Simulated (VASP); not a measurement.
# In (Im-3m) in VASP: notebook

In is run at these levels: PBE+D3(BJ), PBEsol, LDA; tasks: elastic constants, single point.

Program: VASP 6.6.1. These are calculated values, not measurements. Logs are shortened: lines on timing, memory, paths and dates and some standing lists are left out, and cuts for length are marked.

**1. The cell of the first run**

The structure is cubic, space group Im-3m (No. 229). Conventional cell: a = 3.765 Å, b = 3.765 Å, c = 3.765 Å, α = 90.00°, β = 90.00°, γ = 90.00°. Within 4.3 Å of In (site symmetry m-3m) lie 14 In at 3.26 to 3.77 Å.

This isn't the form of In at room conditions, which is tetragonal.

**2. Elastic constants, PBE+D3(BJ)**

INCAR

```
SYSTEM = In
PREC = Accurate
ENCUT = 500
EDIFF = 1E-8
ISMEAR = -1
SIGMA = 0.15
LREAL = .False.
LASPH = .True.
NELM = 120
ALGO = Normal
ISIF = 3
LWAVE = .False.
LCHARG = .True.
GGA = PE
IVDW = 12
NBANDS = 12
IBRION = 6
NFREE = 2
POTIM = 0.015
NSW = 1
GGA_COMPAT = .False.
```

KPOINTS

```
regular mesh
0
Gamma
  6 6 6
  0 0 0
```

POSCAR

```
In
1.0
   -1.8825252400      1.8825252400      1.8825252400
    1.8825252400     -1.8825252400      1.8825252400
    1.8825252400      1.8825252400     -1.8825252400
In
1
Direct
    0.0000000000      0.0000000000      0.0000000000
```

Potentials or basis: VASP PAW PBE potentials, release 64 (In_d).

Command:

```sh
> cat potpaw_PBE.64/In_d/POTCAR > POTCAR
> mpirun -np 1 vasp_std > vasp.out
```

OUTCAR:

```text
SYSTEM = In
   PREC = Accurate
   ENCUT = 500
   EDIFF = 1E-8
   ISMEAR = -1
   LREAL = .False.
   LASPH = .True.
   NELM = 120
   ISIF = 3
   GGA = PE
   IVDW = 12
   IBRION = 6
   NFREE = 2
   POTIM = 0.015
   NSW = 1
 IVDW          = 12

 ion  position               nearest neighbor table
   1  0.000  0.000  0.000-

  LATTYP: Found a body centered cubic cell.
 ALAT       =     3.7650504800

  Lattice vectors:

 A1 = (  -1.8825252400,   1.8825252400,   1.8825252400)
 A2 = (   1.8825252400,  -1.8825252400,   1.8825252400)
 A3 = (   1.8825252400,   1.8825252400,  -1.8825252400)

Analysis of symmetry for initial positions (statically):
=====================================================================
 Subroutine PRICEL returns:
 Original cell was already a primitive cell.

 Routine SETGRP: Setting up the symmetry group for a
 body centered cubic supercell.

 Subroutine GETGRP returns: Found 48 space group operations
 (whereof 48 operations were pure point group operations)
 out of a pool of 48 trial point group operations.

The static configuration has the point symmetry O_h .

Analysis of symmetry for dynamics (positions and initial velocities):
=====================================================================
 Subroutine PRICEL returns:
 Original cell was already a primitive cell.

 Routine SETGRP: Setting up the symmetry group for a
 body centered cubic supercell.

 Subroutine GETGRP returns: Found 48 space group operations
 (whereof 48 operations were pure point group operations)
 out of a pool of 48 trial point group operations.

The dynamic configuration has the point symmetry O_h .

 Subroutine INISYM returns: Found 48 space group operations
 (whereof 48 operations are pure point group operations),
 and found     1 'primitive' translations

----------------------------------------------------------------------------------------

[... 247 lines left out ...]

 number of electron      13.0000005 magnetization

------------------------ aborting loop because EDIFF is reached ----------------------------------------
[... 73 lines left out ...]
--------------------------------------- Ionic step       15  -------------------------------------------

 number of electron      13.0000004 magnetization

 Free energy of the ion-electron system (eV)
  ---------------------------------------------------
  ext. energy  EPLUGINS =         0.00000000
  ---------------------------------------------------
  free energy    TOTEN  =        -2.58694497 eV

  energy without entropy =       -2.55567968  energy(sigma->0) =       -2.57131232

 E-fermi :   7.0517     XC(G=0): -10.1649

 val. band max:        6.8072053978   @ k =   0.5000   0.5000   0.3333
 cond. band min:       7.2279600432   @ k =  -0.3333   0.5000   0.1667
 fundamental gap:      0.4207546453
 Fermi energy:         7.0517166075

 k-point     1 :       0.0000    0.0000    0.0000
  band No.  band energies     occupation
      1      -7.3742      2.00000
      2      -7.3742      2.00000
      3      -7.3742      2.00000
      4      -7.1103      2.00000
      5      -7.1103      2.00000
      6      -2.1064      2.00000
      7      18.1980      0.00000
      8      18.1980      0.00000
      9      18.1980      0.00000
     10      20.2453      0.00000
     11      20.2453      0.00000
     12      20.2453      0.00000
[... 255 lines left out ...]
  FREE ENERGIE OF THE ION-ELECTRON SYSTEM (eV)
  ---------------------------------------------------
  free  energy   TOTEN  =        -2.9178442325 eV

  energy  without entropy=       -2.8865789451  energy(sigma->0) =       -2.90221159

 INTERNAL STRAIN TENSORS FROM STRAINED CELLS
 ============================================

 INTERNAL STRAIN TENSOR FOR ION    1 for displacements in x,y,z  (eV/Angst):
          X           Y           Z          XY          YZ          ZX
  --------------------------------------------------------------------------------
  x     0.00000    -0.00000    -0.00000     0.00000    -0.00000     0.00000
  y     0.00000     0.00000     0.00000     0.00000     0.00000     0.00000
  z    -0.00000     0.00000     0.00000     0.00000     0.00000    -0.00000

 INTERNAL STRAIN TENSORS FROM DISPLACED ATOMS
 ============================================

 INTERNAL STRAIN TENSOR FOR ION    1 for displacements in x,y,z  (eV/Angst):
          X           Y           Z          XY          YZ          ZX
  --------------------------------------------------------------------------------
  x     0.00000     0.00000     0.00000     0.00000     0.00000     0.00000
  y     0.00000     0.00000     0.00000     0.00000     0.00000     0.00000
  z     0.00000     0.00000     0.00000     0.00000     0.00000     0.00000

 Eigenvectors and eigenvalues of the dynamical matrix
 ----------------------------------------------------

   1 f  =    0.000000 THz     0.000000 2PiTHz    0.000000 cm-1     0.000000 meV
             X         Y         Z           dx          dy          dz
      0.000000  0.000000  0.000000     0.747409   -0.664364    0.000000

   2 f  =    0.000000 THz     0.000000 2PiTHz    0.000000 cm-1     0.000000 meV
             X         Y         Z           dx          dy          dz
      0.000000  0.000000  0.000000    -0.664364   -0.747409    0.000000

   3 f  =    0.000000 THz     0.000000 2PiTHz    0.000000 cm-1     0.000000 meV
             X         Y         Z           dx          dy          dz
      0.000000  0.000000  0.000000     0.000000    0.000000    1.000000

--------------------------------------------------------------------------------------------------------

 ELASTIC MODULI CONTR FROM IONIC RELAXATION (kBar)
 Direction    XX          YY          ZZ          XY          YZ          ZX
 --------------------------------------------------------------------------------
 XX           0.0000      0.0000      0.0000      0.0000      0.0000      0.0000
 YY           0.0000      0.0000      0.0000      0.0000      0.0000      0.0000
 ZZ           0.0000      0.0000      0.0000      0.0000      0.0000      0.0000
 XY           0.0000      0.0000      0.0000      0.0000      0.0000      0.0000
 YZ           0.0000      0.0000      0.0000      0.0000      0.0000      0.0000
 ZX           0.0000      0.0000      0.0000      0.0000      0.0000      0.0000
 --------------------------------------------------------------------------------

 TOTAL ELASTIC MODULI (kBar)
 Direction    XX          YY          ZZ          XY          YZ          ZX
 --------------------------------------------------------------------------------
 XX         518.7513    298.4063    298.4063     -0.0000      0.0000      0.0000
 YY         298.4063    518.7513    298.4063      0.0000      0.0000     -0.0000
 ZZ         298.4063    298.4063    518.7513      0.0000      0.0000     -0.0000
 XY          -0.0000      0.0000      0.0000    387.1755      0.0000      0.0000
 YZ           0.0000      0.0000      0.0000      0.0000    387.1755      0.0000
 ZX           0.0000     -0.0000     -0.0000      0.0000      0.0000    387.1755
 --------------------------------------------------------------------------------
```

OSZICAR:

```text
N       E                     dE             d eps       ncg     rms          rms(c)
DAV:   1     0.779701819867E+02    0.77970E+02   -0.62599E+03   392   0.133E+03
DAV:   2     0.111583358207E+01   -0.76854E+02   -0.75346E+02   404   0.285E+02
DAV:   3    -0.252561858168E+01   -0.36415E+01   -0.36328E+01   452   0.639E+01
[... 177 lines left out ...]
DAV:   4    -0.258695159292E+01    0.39156E-05   -0.18885E-04   476   0.237E-01    0.177E-02
DAV:   5    -0.258694616985E+01    0.54231E-05   -0.12592E-05   472   0.634E-02    0.817E-03
DAV:   6    -0.258694481584E+01    0.13540E-05   -0.57901E-06   464   0.477E-02    0.238E-03
DAV:   7    -0.258694496342E+01   -0.14758E-06   -0.63364E-07   444   0.156E-02    0.248E-04
DAV:   8    -0.258694496856E+01   -0.51409E-08   -0.97820E-09   264   0.123E-03
  15 F= -.29178442E+01 E0= -.29022116E+01  d E =-.312653E-01
```

stdout:

```text
POSCAR found type information on POSCAR In
 POSCAR found :  1 types and       1 ions
 scaLAPACK will be used
 LDA part: xc-table for (Slater+PW92), standard interpolation
 POSCAR, INCAR and KPOINTS ok, starting setup
 FFT: planning ... GRIDC
 FFT: planning ... GRID_SOFT
 FFT: planning ... GRID
 WAVECAR not read
 entering main loop
 Found     1 degrees of freedom:
 Adding 6 more for cell shape distortion
 Finite differences POTIM= 0.01500 DOF=   7
 bond charge predicted
 Finite differences progress:
 bond charge predicted
 Finite differences progress:
 bond charge predicted
 Finite differences progress:
 bond charge predicted
 Finite differences progress:
 bond charge predicted
 Finite differences progress:
 bond charge predicted
 Finite differences progress:
 bond charge predicted
 Finite differences progress:
 bond charge predicted
 Finite differences progress:
 bond charge predicted
 Finite differences progress:
 bond charge predicted
 Finite differences progress:
 bond charge predicted
 Finite differences progress:
 bond charge predicted
 Finite differences progress:
 bond charge predicted
 Finite differences progress:
 bond charge predicted
 Finite differences progress:
```

It took 2 min on 1 thread of Intel Xeon Platinum 8259CL at 2.50GHz (Skylake/Cascade Lake), shared host; peak memory 0.17 GiB.

Results:

```yaml
Elastic_constants_C11_C12_C44: 51, 29, 39 GPa
Voigt_bulk_modulus: 36 GPa
Dispersion_energy_per_atom: -0.331 eV
```

Elastic tensor in Voigt notation (GPa, in the Cartesian axes of the cell as first typed):
```
51 29 29  0  0  0
29 51 29  0  0  0
29 29 51  0  0  0
 0  0  0 39  0  0
 0  0  0  0 39  0
 0  0  0  0  0 39
```

Clamped-ion elastic tensor (GPa):
```
51 29 29  0  0  0
29 51 29  0  0  0
29 29 51  0  0  0
 0  0  0 39  0  0
 0  0  0  0 39  0
 0  0  0  0  0 39
```

Pressure term: the cell is under a tension of 1.1 GPa (a pressure of −1.1 GPa), the mean of the first three numbers on OUTCAR's first "in kB" line. By the convention of its IBRION = 6 tables, VASP leaves the pressure out of the nine constants of the upper-left block (C11, C12, …, C33). The slopes of stress against strain, which give the moduli and decide stability, include it. So 1.1 GPa was taken from those nine, and the others, such as C44, are unchanged. That makes C11 51 GPa in place of 52, and the Voigt bulk modulus 36 GPa in place of 37. The table in the OUTCAR excerpt is as VASP printed it.

Caveat: the k points lie up to 0.39 Å⁻¹ apart; the cell is under stress, which shifts elastic constants; three body term missing; spin-orbit coupling is left out, which moves the levels of the heavy elements.

**3. Elastic constants, PBEsol**

INCAR

```
ALGO = Normal ; EDIFF = 1E-8
ENCUT = 600 ; GGA = PS
IBRION = 6 ; ISIF = 3
ISMEAR = -1 ; LASPH = True
LCHARG = False ; LREAL = False
LWAVE = False ; NELM = 60
NFREE = 2 ; NSW = 1
POTIM = 0.015 ; PREC = Accurate
SIGMA = 0.05
```

KPOINTS

```
k-points
0
Gamma
  8 8 8
```

POSCAR is that of step 2.

Potentials or basis: VASP PAW PBE potentials, release 64 (In_d).

Command:

```sh
> cat potpaw_PBE.64/In_d/POTCAR > POTCAR
> mpirun -np 1 vasp_std > vasp.out
```

Wall time 8.9 min (1 thread of AMD EPYC 7R13, shared host); peak memory 0.2 GiB.

The run converged. Its results:

```yaml
Elastic_constants_C11_C12_C44: -39, 74, -40 GPa
Voigt_bulk_modulus: 37 GPa
```

Elastic tensor in Voigt notation (GPa, in the Cartesian axes of the cell as first typed):
```
-39  74  74   0   0   0
 74 -39  74   0   0   0
 74  74 -39   0   0   0
  0   0   0 -40   0   0
  0   0   0   0 -40   0
  0   0   0   0   0 -40
```

Clamped-ion elastic tensor (GPa):
```
-39  74  74   0   0   0
 74 -39  74   0   0   0
 74  74 -39   0   0   0
  0   0   0 -40   0   0
  0   0   0   0 -40   0
  0   0   0   0   0 -40
```

Pressure term: here the cell is under a tension of 1.2 GPa (a pressure of −1.2 GPa), so 1.2 GPa was taken from the nine constants of the upper-left block (C11, C12, …, C33). That makes C11 −39 GPa in place of −38, and the Voigt bulk modulus 37 GPa in place of 38.

Caveat: the cell is under stress, which shifts elastic constants; the elastic tensor has a negative eigenvalue, so either the cell is unstable as it stands or the mesh is too thin; the PAW data sets were made with another functional, which shifts forces and pressure a little; spin-orbit coupling is left out, which moves the levels of the heavy elements.

**4. Single point, LDA**

POSCAR is that of step 3.

INCAR.step1

```
SYSTEM = In
GGA = CA ; ISMEAR = 1
SIGMA = 0.1 ; LWAVE = .False.
LCHARG = .True. ; NBANDS = 20
PREC = Accurate ; LASPH = .True.
LREAL = .False. ; ALGO = Normal
EDIFF = 1E-6 ; NELM = 120
GGA_COMPAT = .False. ; ENCUT = 480
```

KPOINTS.step1

```
k-points
0
Gamma
  11 11 11
```

INCAR.step2

```
SYSTEM = In
GGA = CA ; ISMEAR = -5
LWAVE = .False. ; LCHARG = .False.
NBANDS = 20 ; PREC = Accurate
LASPH = .True. ; LREAL = .False.
ALGO = Normal ; EDIFF = 1E-6
NELM = 120 ; GGA_COMPAT = .False.
ENCUT = 480 ; NEDOS = 4001
LORBIT = 11 ; EMIN = -9.9645
EMAX = 15.0355 ; ICHARG = 11
```

KPOINTS.step2

```
Automatic mesh
0
Gamma
  30 30 30
  0 0 0
```

Potentials or basis: VASP PAW LDA potentials, release 64 (In_d).

Command:

```sh
> cat potpaw_LDA.64/In_d/POTCAR > POTCAR
> cp INCAR.step1 INCAR
> cp KPOINTS.step1 KPOINTS
> mpirun -np 1 vasp_std > vasp.out
> cp INCAR.step2 INCAR
> cp KPOINTS.step2 KPOINTS
> mpirun -np 1 vasp_std > vasp.out
```

Run time: 80 s. Hardware: 1 thread of Intel Xeon 6975P-C (Granite Rapids), shared host; peak memory 0.48 GiB.

The run converged. Its results:

```
Valence electrons inside the program's atomic spheres : In 11.35
Density of states at the Fermi level                  : 0.46 states/eV/atom
```

Levels at points of the mesh, in eV from the Fermi level:
```
           k point  band 2  band 3  band 4  band 5  band 6  band 7  band 8  band 9  band 10  band 11
(0.00, 0.00, 0.00)  -14.57  -14.57  -14.30  -14.30   -9.42   10.74   10.74   10.74    13.04    13.04
(0.50, 0.00, 0.00)  -14.60  -14.32  -14.30  -14.13   -3.98   -3.08    5.75    7.25    10.10    10.10
```

Caveat: spin-orbit coupling is left out, which moves the levels of the heavy elements; tetrahedron occupations give inexact forces and stress in metals.
